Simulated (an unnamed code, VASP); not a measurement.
## One calculation of Zn2CdO3, two programs

```
CELL_PARAMETERS angstrom
-1.68159 1.68159 7.25985
1.68159 -1.68159 7.25985
1.68159 1.68159 -7.25985
ATOMIC_POSITIONS crystal
Zn 0.82571 0.82571 0.00000
Zn 0.17429 0.17429 0.00000
Cd 0.50000 0.50000 0.00000
O 0.40126 0.90126 0.50000
O 0.09874 0.59874 0.50000
O 0.75000 0.25000 0.50000
```

Alike in both runs: functional PBE; k mesh 14 × 14 × 14; occupations gaussian, width 0.01 eV; no spin polarisation.

The unnamed code relaxed the structure, and its values are those at the end. VASP's run is a single point on that final structure, the one shown.

```csv
,VASP,unnamed code
version,VASP 6.6.1,unnamed code
potentials or method,"VASP PAW PBE potentials, release 64 (Zn, Cd, O)","scalar-relativistic, plane waves, PAW"
plane-wave cutoff (eV),520,420
valence electrons in the cell,54,62
```

The unnamed code gave:

```
gap on the k mesh at the Fermi level (eV) : 0.16
least direct gap on the mesh (eV)         : 0.16
pressure (GPa)                            : 0.0
rms of the force components (eV/Å)        : 0.001
```

Q: What did VASP give for the same quantities?

A: gap on the k mesh at the Fermi level (eV): 0.16; least direct gap on the mesh (eV): 0.16; pressure (GPa): 1.0; rms of the force components (eV/Å): 0.016.

VASP's potentials hold 54 valence electrons a cell and the unnamed code's 62, so a difference there can come from the potentials and not from the codes.

Run times:

|  | unnamed code | VASP |
| --- | --- | --- |
| wall time | 43 s | not given |
| run on | 4 threads | 1 core |
| processor | Intel Xeon Platinum 8259CL (Skylake/Cascade Lake) | AMD EPYC 9R45 (Zen 5) |
| launch command | `dft run input.yaml --threads 4 --pin off --max-ram 8192MiB --backend cpu --events-out ev --progress --plain --runs-dir out` | `mpirun -np 1 vasp_std > vasp.out` |

Each time is that of a single run on a shared host, so it is rough. The unnamed code's time covers its whole relaxation, of 2 steps. The unnamed code was a development build. These times show the scale of the cost.
